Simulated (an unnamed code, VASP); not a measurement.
**KF: VASP beside the unnamed code**

The input POSCAR:

```
KF
1.0
    4.5726736580      0.0000000000      0.0000000000
   -2.2863368290      3.9600515510      0.0000000000
    0.0000000000      0.0000000000      5.3750878135
K F
2 2
Direct
    0.3333333333      0.6666666667      0.2500000000
    0.6666666667      0.3333333333      0.7500000000
    0.6666666667      0.3333333333      0.2500000000
    0.3333333333      0.6666666667      0.7500000000
```

The input INCAR.step1:

```
PREC     = Accurate       # precision mode
ENCUT    = 520            # plane-wave cutoff, eV
ISMEAR   = 0              # smearing method
SIGMA    = 0.01           # smearing width, eV
LREAL    = False          # projectors in reciprocal space
LASPH    = True           # aspherical terms in the spheres
NELM     = 100            # most SCF steps
NBANDS   = 24             # bands
GGA      = PE             # functional
ALGO     = Normal         # electronic algorithm
EDIFF    = 1E-4           # SCF threshold, eV
LWAVE    = True           # write WAVECAR
LCHARG   = False          # write CHGCAR
```

The input INCAR.step2:

```
PREC     = Accurate       # precision mode
ENCUT    = 520            # plane-wave cutoff, eV
EDIFF    = 1E-7           # SCF threshold, eV
ISMEAR   = 0              # smearing method
SIGMA    = 0.01           # smearing width, eV
LREAL    = False          # projectors in reciprocal space
LASPH    = True           # aspherical terms in the spheres
NELM     = 100            # most SCF steps
ALGO     = Normal         # electronic algorithm
ISIF     = 2              # what is computed and relaxed
LWAVE    = False          # write WAVECAR
LCHARG   = True           # write CHGCAR
METAGGA  = R2SCAN         # meta-GGA
LMIXTAU  = True         
LELF     = True           # ELF
LVHAR    = True         
NBANDS   = 24             # bands
ISTART   = 1
```

Contents of KPOINTS:

```
Automatic mesh
0
Gamma
  6 6 4
```

Input for the unnamed code:

```yaml
crystal:
  lattice:
    - [4.572673658, 0.0, 0.0]
    - [-2.286336829, 3.960051551, 0.0]
    - [0.0, 0.0, 5.3750878135]
  atoms:
    - { symbol: K, position: [0.3333333333, 0.6666666667, 0.25] }
    - { symbol: K, position: [0.6666666667, 0.3333333333, 0.75] }
    - { symbol: F, position: [0.6666666667, 0.3333333333, 0.25] }
    - { symbol: F, position: [0.3333333333, 0.6666666667, 0.75] }
kpoints:
  mp_grid: { grid: [6, 6, 4] }
hamiltonian:
  xc: r2scan
scf:
  occupations: { method: fixed }
  n_extra_bands: 5
output:
  forces: true
  stress: true
  eigenvalues: true
```

Alike in both runs: task single point; functional r2SCAN; k mesh 6 × 6 × 4; no spin polarisation.

|  | VASP | unnamed code |
| --- | --- | --- |
| version | VASP 6.6.1 | unnamed code |
| potentials or method | VASP PAW PBE potentials, release 64 (K_sv, F) | plane waves, PAW |
| plane-wave cutoff (eV) | 520 | 500 |
| occupations | gaussian, width 0.01 eV | fixed |
| valence electrons in the cell | 32 | 32 |

```tsv
	VASP	unnamed code	unnamed code less VASP
gap on the k mesh at the Fermi level (eV)	5.80	5.80	+0.006
pressure (GPa)	-1.4	-1.4	+0.05
traceless stress, the component that is largest in VASP (GPa)	-0.15	-0.16	-0.011
```

VASP's potentials were made for PBE, not for r2SCAN.

Cost of the runs:

|  | VASP | unnamed code |
| --- | --- | --- |
| wall time | not given | 3.9 s |
| run on | 1 core | 2 threads |
| processor | Intel Xeon 8259CL | Arm Neoverse V1 |
| launch command | `mpirun -np 1 vasp_std > vasp.out` | `dft run input.yaml --threads 2 --pin off --max-ram 2764MiB --backend cpu --events-out ev --progress --plain --runs-dir out` |

Each time is that of a single run on a host shared with other jobs, which can slow it. A run may also have computed things that aren't shown. The unnamed code was a development build. These times show the scale of the cost.
